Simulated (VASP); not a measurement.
# Ti2Co (Fd-3m) in VASP: notebook, part 2 of 2

VASP 6.6.1. The steps go on from the part before.

## (5) Single point, r2SCAN, collinear spin, ferromagnetic start

This run uses another cell than the first one, of 12.70 Å³/atom.

File POSCAR:

```
Ti2Co
1.0
    0.0000000000      3.3650000000      3.3650000000
    3.3650000000      0.0000000000      3.3650000000
    3.3650000000      3.3650000000      0.0000000000
Ti Co
4 2
Direct
    0.1250000000      0.1250000000      0.1250000000
    0.6250000000      0.1250000000      0.1250000000
    0.1250000000      0.1250000000      0.6250000000
    0.1250000000      0.6250000000      0.1250000000
    0.5000000000      0.5000000000      0.5000000000
    0.7500000000      0.7500000000      0.7500000000
```

File INCAR.step1:

```
PREC = Accurate
ENCUT = 520
ISMEAR = 0
SIGMA = 0.1
LREAL = F
LASPH = T
NELM = 150
ISPIN = 2
MAGMOM = 0.19 0.19 0.19 0.19 1.58 1.58
LMAXMIX = 4
NBANDS = 46
GGA = PE
ALGO = Normal
EDIFF = 1E-4
LWAVE = T
LCHARG = F
```

File INCAR.step2:

```
PREC = Accurate
ENCUT = 520
EDIFF = 1E-6
ISMEAR = 0
SIGMA = 0.1
LREAL = F
LASPH = T
NELM = 150
ALGO = Normal
ISIF = 2
LWAVE = F
LCHARG = F
ISPIN = 2
MAGMOM = 0.19 0.19 0.19 0.19 1.58 1.58
LORBIT = 11
LMAXMIX = 4
METAGGA = R2SCAN
LMIXTAU = T
NBANDS = 46
ISTART = 1
```

File KPOINTS:

```
regular mesh
0
Gamma
  8 8 8
```

Potentials or basis: VASP PAW PBE potentials, release 64 (Ti_sv, Co).

On the command line:

```
$ cat potpaw_PBE.64/Ti_sv/POTCAR potpaw_PBE.64/Co/POTCAR > POTCAR
$ cp INCAR.step1 INCAR
$ mpirun -np 1 vasp_std > vasp.out
$ cp INCAR.step2 INCAR
$ mpirun -np 1 vasp_std > vasp.out
```

OUTCAR:

```text
PREC = Accurate
   ENCUT = 520
   EDIFF = 1E-6
   ISMEAR = 0
   LREAL = F
   LASPH = T
   NELM = 150
   ISIF = 2
   ISPIN = 2
   LORBIT = 11
   METAGGA = R2SCAN
   ISTART = 1

 ion  position               nearest neighbor table
   1  0.125  0.125  0.125-   2 2.38   3 2.38   4 2.38   3 2.38   4 2.38   2 2.38   6 2.79   5 2.79
                             6 2.79   5 2.79   6 2.79   5 2.79
   2  0.625  0.125  0.125-   1 2.38   3 2.38   4 2.38   1 2.38   3 2.38   4 2.38   6 2.79   5 2.79
                             5 2.79   6 2.79   5 2.79   6 2.79
   3  0.125  0.125  0.625-   1 2.38   1 2.38   2 2.38   4 2.38   4 2.38   2 2.38   6 2.79   5 2.79
                             6 2.79   5 2.79   6 2.79   5 2.79
   4  0.125  0.625  0.125-   1 2.38   3 2.38   1 2.38   2 2.38   3 2.38   2 2.38   6 2.79   5 2.79
                             6 2.79   5 2.79   6 2.79   5 2.79
   5  0.500  0.500  0.500-   1 2.79   1 2.79   1 2.79   2 2.79   3 2.79   4 2.79   4 2.79   2 2.79
                             4 2.79   3 2.79   2 2.79   3 2.79   6 2.91   6 2.91   6 2.91   6 2.91
   6  0.750  0.750  0.750-   2 2.79   3 2.79   4 2.79   1 2.79   1 2.79   1 2.79   2 2.79   2 2.79
                             3 2.79   4 2.79   3 2.79   4 2.79   5 2.91   5 2.91   5 2.91   5 2.91

  LATTYP: Found a face centered cubic cell.
 ALAT       =     6.7300000000

  Lattice vectors:

 A1 = (   0.0000000000,   3.3650000000,   3.3650000000)
 A2 = (   3.3650000000,   0.0000000000,   3.3650000000)
 A3 = (   3.3650000000,   3.3650000000,   0.0000000000)

Analysis of symmetry for initial positions (statically):
=====================================================================
 Subroutine PRICEL returns:
 Original cell was already a primitive cell.

 Routine SETGRP: Setting up the symmetry group for a
 face centered cubic supercell.

 Subroutine GETGRP returns: Found 48 space group operations
 (whereof 24 operations were pure point group operations)
 out of a pool of 48 trial point group operations.

The static configuration has the point symmetry T_d .
 The point group associated with its full space group is O_h .

Analysis of symmetry for dynamics (positions and initial velocities):
=====================================================================
 Subroutine PRICEL returns:
 Original cell was already a primitive cell.

 Routine SETGRP: Setting up the symmetry group for a
 face centered cubic supercell.

 Subroutine GETGRP returns: Found 48 space group operations
 (whereof 24 operations were pure point group operations)
 out of a pool of 48 trial point group operations.

The dynamic configuration has the point symmetry T_d .
 The point group associated with its full space group is O_h .

Analysis of structural, dynamic, and magnetic symmetry:
=====================================================================
 Subroutine PRICEL returns:
 Original cell was already a primitive cell.

 Routine SETGRP: Setting up the symmetry group for a
 face centered cubic supercell.

 Subroutine GETGRP returns: Found 48 space group operations
 (whereof 24 operations were pure point group operations)
 out of a pool of 48 trial point group operations.

The overall configuration has the point symmetry T_d .
 The point group associated with its full space group is O_h .

 Subroutine INISYM returns: Found 48 space group operations
 (whereof 24 operations are pure point group operations),
 and found     1 'primitive' translations

----------------------------------------------------------------------------------------

                                     Primitive cell
[... 111 lines left out ...]
   NUPDOWN=      -1.0000    fix difference up-down
   EMIN   =  10.00;   EMAX   =-10.00  energy-range for DOS
   EFERMI =   0.00;   METHOD = LEGACY
   ISMEAR =     0;   SIGMA  =   0.10  broadening in eV -4-tet -1-fermi 0-gaus
   EFERMI_NEDOS =   21; number of points for ismear=-14 and -15
   IALGO  =     38    algorithm
   IMIX   =      4    mixing-type and parameters
     AMIX     =   0.40;   BMIX     =  1.00
     AMIX_MAG =   1.60;   BMIX_MAG =  1.00
  volume/ion in A,a.u.               =      12.70        85.71
  Fermi-wavevector in a.u.,A,eV,Ry     =   1.560490  2.948899 33.131955  2.435130
  Thomas-Fermi vector in A             =   2.663695
   LORBIT       =     11    0 simple, 1 ext, 2 COOP (PROOUT), +10 PAW based schemes
   METAGGA = R2SCAN    functional components
   LHFCALC =     F    Hartree Fock is set to
   AEXX    =    0.0000 exact exchange contribution
   IVDW    =     0    specifies the selected vdW correction
   LEPSILON=     F    determine dielectric tensor
   LRPA    =     F    only Hartree local field effects (RPA)
 spin polarized calculation
 Gauss-broadening in eV      SIGMA  =   0.10
  energy-cutoff  :      520.00
  volume of cell :       76.21
 maximum number of plane-waves:      2085
   NGX = 17   NGY = 17   NGZ = 17

 number of electron      66.0000033 magnetization       1.2773440

 Free energy of the ion-electron system (eV)
  ---------------------------------------------------
  ext. energy  EPLUGINS =         0.00000000
  ---------------------------------------------------
  free energy    TOTEN  =       -74.00243319 eV

  energy without entropy =      -73.96166919  energy(sigma->0) =      -73.98205119

 E-fermi :  10.2534     XC(G=0): -13.9126

 val. band max:       10.2509002985   @ k =  -0.3750   0.2500   0.0000
 cond. band min:      10.2540176071   @ k =   0.2500   0.2500   0.0000
 fundamental gap:      0.0031173086
 Fermi energy:        10.2533528192

 spin component 1

 k-point     1 :       0.0000    0.0000    0.0000
  band No.  band energies     occupation
      1     -48.7413      1.00000
      2     -48.0000      1.00000
      3     -48.0000      1.00000
      4     -48.0000      1.00000
      5     -25.8778      1.00000
      6     -24.3473      1.00000
[... 1141 lines left out ...]
     44      13.9077      0.00000
     45      14.0045      0.00000

 [... further k-points ...]

 spin component 2

 k-point     1 :       0.0000    0.0000    0.0000
  band No.  band energies     occupation
      1     -48.2933      1.00000
      2     -47.5640      1.00000
      3     -47.5640      1.00000
      4     -47.5640      1.00000
      5     -25.4182      1.00000
      6     -23.8760      1.00000
[... 1141 lines left out ...]
     44      14.2287      0.00000
     45      14.4025      0.00000

 [... further k-points ...]

 [bands above 45 left out]

------------------------ aborting loop because EDIFF is reached ----------------------------------------

  FORCE on cell =-STRESS in cart. coord.  units (eV):
  Direction    XX          YY          ZZ          XY          YZ          ZX
  --------------------------------------------------------------------------------------
  -------------------------------------------------------------------------------------
  Total       10.5383084     10.5383084     10.5383084     -0.0000000      0.0000000     -0.0000000
  in kB      221.5625135    221.5625135    221.5625135     -0.0000000      0.0000000     -0.0000000
  external PRESSURE =     221.5625135 kB  Pullay stress =       0.0000000 kB

 VOLUME and BASIS-vectors are now :
 -----------------------------------------------------------------------------
  energy-cutoff  :      520.00
  volume of cell :       76.21
      direct lattice vectors                 reciprocal lattice vectors
     0.000000000  3.365000000  3.365000000    -0.148588410  0.148588410  0.148588410
     3.365000000  0.000000000  3.365000000     0.148588410 -0.148588410  0.148588410
     3.365000000  3.365000000  0.000000000     0.148588410  0.148588410 -0.148588410

 POSITION                                       TOTAL-FORCE (eV/Angst)
 -----------------------------------------------------------------------------------
      0.84125      0.84125      0.84125        -0.000000      0.000000      0.000000
      0.84125      2.52375      2.52375        -0.000000      0.000000      0.000000
      2.52375      2.52375      0.84125        -0.000000      0.000000      0.000000
      2.52375      0.84125      2.52375        -0.000000      0.000000      0.000000
      3.36500      3.36500      3.36500        -0.000000     -0.000000     -0.000000
      5.04750      5.04750      5.04750         0.000000      0.000000      0.000000
 -----------------------------------------------------------------------------------
    total drift:                                0.000000      0.000000      0.000000

  FREE ENERGIE OF THE ION-ELECTRON SYSTEM (eV)
  ---------------------------------------------------
  free  energy   TOTEN  =       -74.0024331944 eV

  energy  without entropy=      -73.9616691926  energy(sigma->0) =      -73.98205119

 total charge

# of ion       s       p       d       tot
------------------------------------------
    1        2.299   6.166   2.287  10.752
    2        2.299   6.166   2.287  10.752
    3        2.299   6.166   2.287  10.752
    4        2.299   6.166   2.287  10.752
    5        0.477   0.501   7.220   8.197
    6        0.477   0.501   7.220   8.197
--------------------------------------------------
tot         10.148  25.668  23.586  59.401

 magnetization (x)

# of ion       s       p       d       tot
------------------------------------------
    1        0.014   0.021   0.371   0.407
    2        0.014   0.021   0.371   0.407
    3        0.014   0.021   0.371   0.407
    4        0.014   0.021   0.371   0.407
    5       -0.007   0.003  -0.285  -0.289
    6       -0.007   0.003  -0.285  -0.289
--------------------------------------------------
tot          0.041   0.091   0.916   1.047
```

It took 12 min on 1 thread of Intel Xeon 6975P-C (Granite Rapids), shared host; peak memory 0.36 GiB.

What came out:

* Free energy: -74.0024 eV
* Pressure: 22.2 GPa
* Net moment: 1.28 μB per cell
* Site moments: Ti +0.41; Co -0.29 μB
* Valence electrons inside the program's atomic spheres: Ti 10.75; Co 8.20

Caveat: the cell stands under pressure; the PAW data sets were made with another functional, which shifts forces and pressure a little.

## (6) Single point, r2SCAN

This run uses another cell than the first one, of 12.70 Å³/atom.

POSCAR is that of step 5.

File INCAR.step1:

```
ALGO = Normal
EDIFF = 1E-4
ENCUT = 520
GGA = PE
ISMEAR = 0
LASPH = True
LCHARG = False
LREAL = False
LWAVE = True
NBANDS = 42
NELM = 100
PREC = Accurate
SIGMA = 0.1
```

File INCAR.step2:

```
ALGO = Normal
EDIFF = 1E-6
ENCUT = 520
ISIF = 2
ISMEAR = 0
ISTART = 1
LASPH = True
LCHARG = False
LMIXTAU = True
LREAL = False
LWAVE = False
METAGGA = R2SCAN
NBANDS = 42
NELM = 100
PREC = Accurate
SIGMA = 0.1
```

File KPOINTS:

```
k-points
0
Gamma
  10 10 10
```

Potentials or basis: VASP PAW PBE potentials, release 64 (Ti_sv, Co).

On the command line:

```
$ cat potpaw_PBE.64/Ti_sv/POTCAR potpaw_PBE.64/Co/POTCAR > POTCAR
$ cp INCAR.step1 INCAR
$ mpirun -np 1 vasp_std > vasp.out
$ cp INCAR.step2 INCAR
$ mpirun -np 1 vasp_std > vasp.out
```

Wall time 8 min (1 thread of Intel Xeon Platinum 8488C (Sapphire Rapids), shared host); peak memory 0.29 GiB.

It converged, with:

* Free energy: -73.9936 eV
* Pressure: 20.6 GPa
* Band gap on the k mesh: zero (bands 33 and 34 overlap by 0.66 eV)

Levels at points of the mesh, in eV from the Fermi level:
| k point | band 30 | band 31 | band 32 | band 33 | band 34 | band 35 | band 36 | band 37 |
| --- | --- | --- | --- | --- | --- | --- | --- | --- |
| (0.00, 0.00, 0.00) | -1.07 | -1.07 | 0.07 | 0.07 | 0.14 | 0.14 | 0.14 | 4.18 |
| (0.50, 0.00, 0.00) | -0.46 | -0.46 | -0.36 | -0.23 | -0.23 | 1.14 | 1.19 | 1.19 |
| (0.50, 0.50, 0.00) | -0.70 | -0.34 | -0.34 | 0.39 | 0.39 | 0.77 | 0.77 | 1.73 |

Caveat: the cell stands under pressure; the PAW data sets were made with another functional, which shifts forces and pressure a little; the run has no spin polarisation. Spin polarisation is off, so any magnetic state and its effect on volume and gap are missing.

## (7) Single point, r2SCAN

This run uses another cell than the first one, of 14.34 Å³/atom.

Edit POSCAR of step 6 so:

```diff
@@ -2,5 +2,5 @@
 1.0
-    0.0000000000      3.3650000000      3.3650000000
-    3.3650000000      0.0000000000      3.3650000000
-    3.3650000000      3.3650000000      0.0000000000
+    0.0000000000      3.5042003962      3.5042003962
+    3.5042003962      0.0000000000      3.5042003962
+    3.5042003962      3.5042003962      0.0000000000
 Ti Co
```

File INCAR.step1:

```
ALGO     = Normal         # electronic algorithm
EDIFF    = 1E-4           # SCF threshold, eV
ENCUT    = 520            # plane-wave cutoff, eV
GGA      = PE             # functional
ISMEAR   = 0              # smearing method
LASPH    = T              # aspherical terms in the spheres
LCHARG   = F              # write CHGCAR
LREAL    = F              # projectors in reciprocal space
LWAVE    = T              # write WAVECAR
NBANDS   = 42             # bands
NELM     = 60             # most SCF steps
PREC     = Accurate       # precision mode
SIGMA    = 0.1            # smearing width, eV
```

File INCAR.step2:

```
ALGO     = Normal         # electronic algorithm
EDIFF    = 1E-6           # SCF threshold, eV
ENCUT    = 520            # plane-wave cutoff, eV
ISIF     = 2              # what is computed and relaxed
ISMEAR   = 0              # smearing method
ISTART   = 1            
LASPH    = T              # aspherical terms in the spheres
LCHARG   = F              # write CHGCAR
LMIXTAU  = T            
LREAL    = F              # projectors in reciprocal space
LWAVE    = F              # write WAVECAR
METAGGA  = R2SCAN         # meta-GGA
NBANDS   = 42             # bands
NELM     = 60             # most SCF steps
PREC     = Accurate       # precision mode
SIGMA    = 0.1            # smearing width, eV
```

KPOINTS is that of step 6.

On the command line:

```
$ cat potpaw_PBE.64/Ti_sv/POTCAR potpaw_PBE.64/Co/POTCAR > POTCAR
$ cp INCAR.step1 INCAR
$ mpirun -np 1 vasp_std > vasp.out
$ cp INCAR.step2 INCAR
$ mpirun -np 1 vasp_std > vasp.out
```

It took 14 min on 1 thread of Intel Xeon Platinum 8488C (Sapphire Rapids), shared host; peak memory 0.34 GiB.

The run converged. Its results:

```
Free energy            : -74.5955 eV
Pressure               : 0.8 GPa
Band gap on the k mesh : zero (bands 33 and 34 overlap by 0.48 eV)
```

Levels at points of the mesh, in eV from the Fermi level:
```
           k point  band 30  band 31  band 32  band 33  band 34  band 35  band 36  band 37
(0.00, 0.00, 0.00)    -0.90    -0.90     0.10     0.10     0.12     0.12     0.12     3.70
(0.50, 0.00, 0.00)    -0.36    -0.34    -0.34    -0.20    -0.20     0.71     1.02     1.02
(0.50, 0.50, 0.00)    -0.84    -0.29    -0.29     0.26     0.26     0.65     0.65     1.55
```

Caveat: the PAW data sets were made with another functional, which shifts forces and pressure a little; the run has no spin polarisation. Spin polarisation is off, so any magnetic state and its effect on volume and gap are missing.

## (8) The runs side by side

```tsv
spin	cell	k mesh	gap on the mesh (eV)	pressure (GPa)
off	a = 4.695 Å, angles 60.0°, 6 atoms	10 × 10 × 10	none	29.5
off	a = 4.759 Å, angles 60.0°, 6 atoms	10 × 10 × 10	none	20.6
off	a = 4.821 Å, angles 60.0°, 6 atoms	10 × 10 × 10	none	13.1
collinear, ferromagnetic start	a = 4.759 Å, angles 60.0°, 6 atoms	8 × 8 × 8	none	22.2
off	a = 4.956 Å, angles 60.0°, 6 atoms	10 × 10 × 10	none	0.8
```

Alike in all rows: task single point; level r2SCAN; potentials or basis VASP PAW PBE potentials, release 64 (Ti_sv, Co); cutoff (eV) 520; smearing gaussian 0.1 eV.

Caveats: the PAW data sets were made with another functional, which shifts forces and pressure a little; the cell stands under pressure (at least some runs).

Total energies depend on the potentials used, so only differences within one code and one set of settings carry meaning.
